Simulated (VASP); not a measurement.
# SnO2 (R-3m) in VASP: settings compared, part 2 of 2

VASP 6.6.1.

## Step 5: Relaxation of cell and atoms, PBEsol

The input, INCAR:

```
SYSTEM = SnO2
  PREC = Accurate
  ENCUT = 600
  EDIFF = 1E-6
  ISMEAR = -1
  SIGMA = 0.05
  LREAL = .FALSE.
  LASPH = .TRUE.
  NELM = 80
  ALGO = Normal
  ISIF = 3
  LWAVE = .FALSE.
  LCHARG = .FALSE.
  GGA = PS
  IBRION = 2
  NSW = 60
  EDIFFG = -0.01
```

The input, KPOINTS:

```
Automatic mesh
0
G
  10 10 10
  0 0 0
```

The input, POSCAR:

```
SnO2
1.0
    1.6170930752      0.9336291223      4.8005925840
   -1.6170930752      0.9336291223      4.8005925840
    0.0000000000     -1.8672582446      4.8005925840
Sn O
1 2
Direct
    0.5000000000      0.5000000000      0.5000000000
    0.7628300000      0.7628300000      0.7628300000
    0.2371700000      0.2371700000      0.2371700000
```

Started as:

```console
$ cat potpaw_PBE.64/Sn_d/POTCAR potpaw_PBE.64/O/POTCAR > POTCAR
$ mpirun -np 1 vasp_std > vasp.out
```

It took 20 min on 1 thread of Intel Xeon 6975P-C (Granite Rapids), shared host; peak memory 0.34 GiB.

Results (log left out):

```
Free energy                           : -19.3377 eV
Relaxed volume                        : 12.95 Å³/atom
Relaxed cell                          : a = 4.710 Å, b = 4.710 Å, c = 4.710 Å, α = 39.97°, β = 39.97°, γ = 39.97°
Space group after relaxing (to 0.1 Å) : R-3m (No. 166)
Energy gained by relaxing             : 12.3 meV/atom
Ionic steps                           : 16
Pressure after relaxing               : 0.1 GPa
Band gap on the k mesh                : 1.66 eV
```

The path:
| step | energy change (eV) | largest force (eV/Å) | pressure (GPa) | volume (Å³) |
| --- | --- | --- | --- | --- |
| 1 | 0.0000 | 0.3481 | -4.73 | 43.49 |
| 2 | 0.0186 | 0.5985 | 7.10 | 40.85 |
| 3 | -0.0204 | 0.0236 | -0.15 | 42.35 |
| 4 | -0.0204 | 0.0312 | -0.04 | 42.32 |
| 5 | -0.0211 | 0.0485 | -0.10 | 42.24 |
| 6 | -0.0228 | 0.0994 | -0.14 | 41.99 |
| 7 | -0.0236 | 0.1999 | -0.23 | 41.49 |
| 8 | -0.0240 | 0.1980 | -0.24 | 41.44 |
| 9 | -0.0249 | 0.1935 | -0.32 | 41.30 |
| 10 | -0.0267 | 0.1838 | -0.38 | 41.01 |
| 11 | -0.0298 | 0.1654 | -0.58 | 40.43 |
| 12 | -0.0332 | 0.1270 | -0.69 | 39.27 |
| 13 | -0.0359 | 0.1116 | 0.36 | 38.91 |
| 14 | -0.0361 | 0.1052 | 0.75 | 38.79 |
| 15 | -0.0367 | 0.0504 | -0.30 | 38.88 |
| 16 | -0.0369 | 0.0007 | 0.07 | 38.85 |

Final structure:
```
CELL_PARAMETERS angstrom
1.60977 0.92940 4.32774
-1.60977 0.92940 4.32774
0.00000 -1.85880 4.32774
ATOMIC_POSITIONS crystal
Sn 0.50000 0.50000 0.50000
O 0.75731 0.75731 0.75731
O 0.24269 0.24269 0.24269
```

Levels at points of the mesh, in eV from the valence-band top:
```
           k point  band 10  band 11  band 12  band 13  band 14  band 15  band 16  band 17
(0.00, 0.00, 0.00)    -1.48    -1.17    -1.17     0.00     1.66     5.44    10.74    10.74
(0.50, 0.00, 0.00)    -3.23    -1.86    -1.00    -0.88     5.43     7.82     9.89    12.41
(0.50, 0.50, 0.00)    -3.48    -1.12    -0.52    -0.02     4.91     6.71    10.89    11.06
(0.50, 0.50, 0.50)    -1.66    -1.66    -1.03    -1.03     3.54     5.73    11.15    11.15
```

Caveat: the PAW data sets were made with another functional, which shifts forces and pressure a little; spin-orbit coupling is left out, which moves the levels of the heavy elements. A k mesh can miss the band edges.

## Step 6: Relaxation of cell and atoms, RPBE

The input, INCAR:

```
SYSTEM = SnO2
ALGO = Normal
EDIFF = 1E-6
EDIFFG = -0.01
ENCUT = 600
GGA = RP
IBRION = 2
ISIF = 3
ISMEAR = -1
LASPH = .True.
LCHARG = .False.
LREAL = .False.
LWAVE = .False.
NELM = 80
NSW = 60
PREC = Accurate
SIGMA = 0.05
```

The input, KPOINTS:

```
k-points
0
Gamma
  10 10 10
  0 0 0
```

POSCAR is that of step 5.

Potentials or basis: VASP PAW PBE potentials, release 64 (Sn_d, O).

Started as:

```console
$ cat potpaw_PBE.64/Sn_d/POTCAR potpaw_PBE.64/O/POTCAR > POTCAR
$ mpirun -np 1 vasp_std > vasp.out
```

OUTCAR:

```text
SYSTEM = SnO2
   EDIFF = 1E-6
   EDIFFG = -0.01
   ENCUT = 600
   GGA = RP
   IBRION = 2
   ISIF = 3
   ISMEAR = -1
   LASPH = .True.
   LREAL = .False.
   NELM = 80
   NSW = 60
   PREC = Accurate

 ion  position               nearest neighbor table
   1  0.500  0.500  0.500-   3 2.13   3 2.13   2 2.13   2 2.13   3 2.13   2 2.13
   2  0.763  0.763  0.763-   1 2.13   1 2.13   1 2.13
   3  0.237  0.237  0.237-   1 2.13   1 2.13   1 2.13

  LATTYP: Found a trigonal (rhomboedric) cell.
 ALAT       =     5.1509554948
 COS(alpha) =     0.8028828391

  Lattice vectors:

 A1 = (   1.6170930752,   0.9336291223,   4.8005925840)
 A2 = (  -1.6170930752,   0.9336291223,   4.8005925840)
 A3 = (   0.0000000000,  -1.8672582446,   4.8005925840)

Analysis of symmetry for initial positions (statically):
=====================================================================
 Subroutine PRICEL returns:
 Original cell was already a primitive cell.

 Routine SETGRP: Setting up the symmetry group for a
 trigonal (rhombohedral) supercell.

 Subroutine GETGRP returns: Found 12 space group operations
 (whereof 12 operations were pure point group operations)
 out of a pool of 12 trial point group operations.

The static configuration has the point symmetry D_3d.

Analysis of symmetry for dynamics (positions and initial velocities):
=====================================================================
 Subroutine PRICEL returns:
 Original cell was already a primitive cell.

 Routine SETGRP: Setting up the symmetry group for a
 trigonal (rhombohedral) supercell.

 Subroutine GETGRP returns: Found 12 space group operations
 (whereof 12 operations were pure point group operations)
 out of a pool of 12 trial point group operations.

The dynamic configuration has the point symmetry D_3d.

 Subroutine INISYM returns: Found 12 space group operations
 (whereof 12 operations are pure point group operations),
 and found     1 'primitive' translations

----------------------------------------------------------------------------------------

                                     Primitive cell
[... 133 lines left out ...]

 number of electron      26.0000002 magnetization

 Free energy of the ion-electron system (eV)
  ---------------------------------------------------
  ext. energy  EPLUGINS =         0.00000000
  ---------------------------------------------------
  free energy    TOTEN  =       -17.14247607 eV

  energy without entropy =      -17.14247607  energy(sigma->0) =      -17.14247607

------------------------ aborting loop because EDIFF is reached ----------------------------------------

  FORCE on cell =-STRESS in cart. coord.  units (eV):
  Direction    XX          YY          ZZ          XY          YZ          ZX
  --------------------------------------------------------------------------------------
  -------------------------------------------------------------------------------------
  Total        0.9172041      0.9172041      0.5981004      0.0000000     -0.0000000      0.0000000
  in kB       33.7925572     33.7925572     22.0358184      0.0000000     -0.0000000      0.0000000
  external PRESSURE =      29.8736443 kB  Pullay stress =       0.0000000 kB
[... 92 lines left out ...]
  FREE ENERGIE OF THE ION-ELECTRON SYSTEM (eV)
  ---------------------------------------------------
  free  energy   TOTEN  =       -17.1503190447 eV

  energy  without entropy=      -17.1503190444  energy(sigma->0) =      -17.15031904

 E-fermi :   2.8058     XC(G=0):  -8.6738

 val. band max:        1.6336335725   @ k =  -0.2000   0.2000   0.0000
 cond. band min:       3.8817630752   @ k =   0.0000   0.0000   0.0000
 fundamental gap:      2.2481295028
 Fermi energy:         2.8058265418

 k-point     1 :       0.0000    0.0000    0.0000
  band No.  band energies     occupation
      1     -18.3509      2.00000
      2     -18.1535      2.00000
      3     -18.1535      2.00000
      4     -18.0050      2.00000
      5     -18.0050      2.00000
      6     -16.1435      2.00000
[... 459 lines left out ...]
      6     -15.2506      2.00000
[... 9 lines left out ...]
     16      11.4370      0.00000
     17      13.3159      0.00000

 [... further k-points ...]

[... ionic steps 4 to 15 ...]

--------------------------------------- Ionic step       16  -------------------------------------------

 number of electron      25.9999999 magnetization

------------------------ aborting loop because EDIFF is reached ----------------------------------------
[... 69 lines left out ...]
--------------------------------------- Ionic step       18  -------------------------------------------

 number of electron      26.0000000 magnetization

 Free energy of the ion-electron system (eV)
  ---------------------------------------------------
  ext. energy  EPLUGINS =         0.00000000
  ---------------------------------------------------
  free energy    TOTEN  =       -17.17245051 eV

  energy without entropy =      -17.17245051  energy(sigma->0) =      -17.17245051

 E-fermi :   3.1281     XC(G=0):  -8.8489

 val. band max:        1.9683961898   @ k =  -0.2000   0.2000   0.0000
 cond. band min:       4.1356132402   @ k =   0.0000   0.0000   0.0000
 fundamental gap:      2.1672170504
 Fermi energy:         3.1281111241

 k-point     1 :       0.0000    0.0000    0.0000
  band No.  band energies     occupation
      1     -18.0433      2.00000
      2     -17.8411      2.00000
      3     -17.8411      2.00000
      4     -17.6963      2.00000
      5     -17.6963      2.00000
      6     -15.8249      2.00000
[... 501 lines left out ...]
  FREE ENERGIE OF THE ION-ELECTRON SYSTEM (eV)
  ---------------------------------------------------
  free  energy   TOTEN  =       -17.1724505094 eV

  energy  without entropy=      -17.1724505094  energy(sigma->0) =      -17.17245051

 reached required accuracy - stopping structural energy minimisation
```

CONTCAR:

```text
SnO2
   1.00000000000000
     1.6275526963930396    0.9396679874119503    5.4188400506194698
    -1.6275526963930396    0.9396679874119503    5.4188400506194698
     0.0000000000000000   -1.8793359748239007    5.4188400506194698
  Sn              O
     1     2
Direct
     0.5000000000000000    0.5000000000000000    0.5000000000000000
     0.7706373189752405    0.7706373189752405    0.7706373189752405
     0.2293626810247595    0.2293626810247595    0.2293626810247595

  0.00000000E+00  0.00000000E+00  0.00000000E+00
  0.00000000E+00  0.00000000E+00  0.00000000E+00
  0.00000000E+00  0.00000000E+00  0.00000000E+00
```

Wall time 20 min (1 thread of Intel Xeon 6975P-C (Granite Rapids), shared host); peak memory 0.36 GiB.

Results:

| Property | Result |
| --- | --- |
| Free energy | -17.1725 eV |
| Relaxed volume | 16.57 Å³/atom |
| Relaxed cell | a = 5.735 Å, b = 5.735 Å, c = 5.735 Å, α = 32.97°, β = 32.97°, γ = 32.97° |
| Space group after relaxing (to 0.1 Å) | R-3m (No. 166) |
| Energy gained by relaxing | 10.0 meV/atom |
| Ionic steps | 18 |
| Pressure after relaxing | 0.0 GPa |
| Largest force after relaxing | 0.005 eV/Å |
| Band gap on the k mesh | 2.17 eV (least direct gap 2.46 eV) |

Forces in eV/Å, atoms in the order of the input:
```
Sn   0.000  0.000  0.000
O    0.000  0.000 -0.005
O    0.000  0.000  0.005
```

Stress tensor (GPa, compression positive):
```
-0.06  0.00  0.00
 0.00 -0.06  0.00
 0.00  0.00  0.05
```

The path:
```
step  energy change (eV)  largest force (eV/Å)  pressure (GPa)  volume (Å³)
   1              0.0000                0.0857            2.99        43.49
   2              0.0013                0.3343           -2.68        45.21
   3             -0.0078                0.1226            0.13        44.30
   4             -0.0093                0.0954            0.14        44.46
   5             -0.0126                0.0143            0.18        44.93
   6             -0.0136                0.1498            0.22        45.88
   7             -0.0140                0.1008            0.18        45.59
   8             -0.0150                0.0963            0.19        45.71
   9             -0.0176                0.0846            0.11        46.08
  10             -0.0221                0.0615            0.02        46.83
  11             -0.0279                0.0234           -0.04        48.31
  12             -0.0278                0.0219            0.00        51.24
  13             -0.0299                0.0199            0.09        49.63
  14             -0.0300                0.0129            0.05        49.90
  15             -0.0300                0.0153            0.05        49.81
  16             -0.0300                0.0172            0.05        49.73
  17             -0.0300                0.0085           -0.10        49.72
  18             -0.0300                0.0053           -0.02        49.72
```

Final structure:
```
CELL_PARAMETERS angstrom
1.62755 0.93967 5.41884
-1.62755 0.93967 5.41884
0.00000 -1.87934 5.41884
ATOMIC_POSITIONS crystal
Sn 0.50000 0.50000 0.50000
O 0.77064 0.77064 0.77064
O 0.22936 0.22936 0.22936
```

Caveat: the PAW data sets were made with another functional, which shifts forces and pressure a little; spin-orbit coupling is left out, which moves the levels of the heavy elements. A k mesh can miss the band edges.

## Step 7: The runs side by side

| task | level | cell | k mesh | cutoff (eV) | smearing | grid for exact exchange (PRECFOCK) | second try | share of exact exchange | gap on the mesh (eV) | pressure (GPa) | relaxed volume (Å³/atom) | largest force (eV/Å) |
| --- | --- | --- | --- | --- | --- | --- | --- | --- | --- | --- | --- | --- |
| single point | PBE0 | a = 5.151 Å, angles 36.6°, 3 atoms, atomic positions A | 5 × 5 × 5 | 640 | fermi-dirac 0.05 eV | Normal | timeout | 0.25 | 4.16 | -8.4 | - | 0.85 |
| single point | PBE | a = 5.151 Å, angles 36.6°, 3 atoms, atomic positions A | 10 × 10 × 10 | 520 | gaussian 0.011 eV | - | - | - | 1.91 | 0.0 | - | 0.08 |
| single point | PBE | a = 5.219 Å, angles 36.1°, 3 atoms, atomic positions B | 10 × 10 × 10 | 520 | fermi-dirac 0.05 eV | - | - | - | 1.97 | 0.5 | - | 0.05 |
| relaxation of cell and atoms | PBEsol | relaxed from a = 5.151 Å, angles 36.6°, 3 atoms, atomic positions A | 10 × 10 × 10 | 600 | fermi-dirac 0.05 eV | - | - | - | 1.66 | 0.1 | 12.95 | - |
| relaxation of cell and atoms | RPBE | relaxed from a = 5.151 Å, angles 36.6°, 3 atoms, atomic positions A | 10 × 10 × 10 | 600 | fermi-dirac 0.05 eV | - | - | - | 2.17 | 0.0 | 16.57 | 0.01 |

Alike in all rows: potentials or basis VASP PAW PBE potentials, release 64 (Sn_d, O); no spin polarisation.

Caveats: some runs use coarse meshes; spin-orbit coupling is left out, which moves the levels of the heavy elements; the PAW data sets were made with another functional, which shifts forces and pressure a little (at least some runs).

Absolute energies hang on the potentials; compare differences alone.
